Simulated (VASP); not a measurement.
The system is GaCo.

```
Ga Co
1.0
    -2.88310    0.00000    0.00000
     0.00000   -2.88310    0.00000
     0.00000    0.00000    2.88310
Ga Co
1 1
Direct
  0.00000 0.00000 0.00000
  0.50000 0.50000 0.50000
```

- Program: VASP 6.6.1
- Task: relaxation of cell and atoms
- Functional: PBEsol
- Potentials or basis: VASP PAW PBE potentials, release 64 (Ga_d, Co)
- Cutoff: 600 eV
- k mesh: 8 × 8 × 8
- Occupations: gaussian, width 0.1 eV
- Spin: no spin polarisation

At the start: pressure -8.0 GPa; volume 11.98 Å³/atom.

Task: How do energy, volume and symmetry change on relaxing?

Result: Over 3 steps the energy falls by 13.5 meV/atom and the volume is 11.47 Å³/atom (-4.3 %); space group Pm-3m (No. 221, to 0.1 Å) before and after.

The path:
```csv
step,energy change (eV),largest force (eV/Å),pressure (GPa),volume (Å³)
1,0.0000,0.0000,-8.00,23.97
2,0.0013,0.0000,9.69,21.95
3,-0.0271,0.0000,-0.05,22.93
```

Final structure:
```
Ga Co
1.0
    -2.84113    0.00000    0.00000
     0.00000   -2.84113    0.00000
     0.00000    0.00000    2.84113
Ga Co
1 1
Direct
  0.00000 0.00000 0.00000
  0.50000 0.50000 0.50000
```

Caveat: the PAW data sets were made with another functional, which shifts forces and pressure a little; the run has no spin polarisation.

The PBEsol cell relaxation behind this (2 atoms in its input) took 21 s on one MPI rank of Intel Xeon (Emerald Rapids). Launch command: `mpirun -np 1 vasp_std > vasp.out`. The host was shared, so the time is rough.
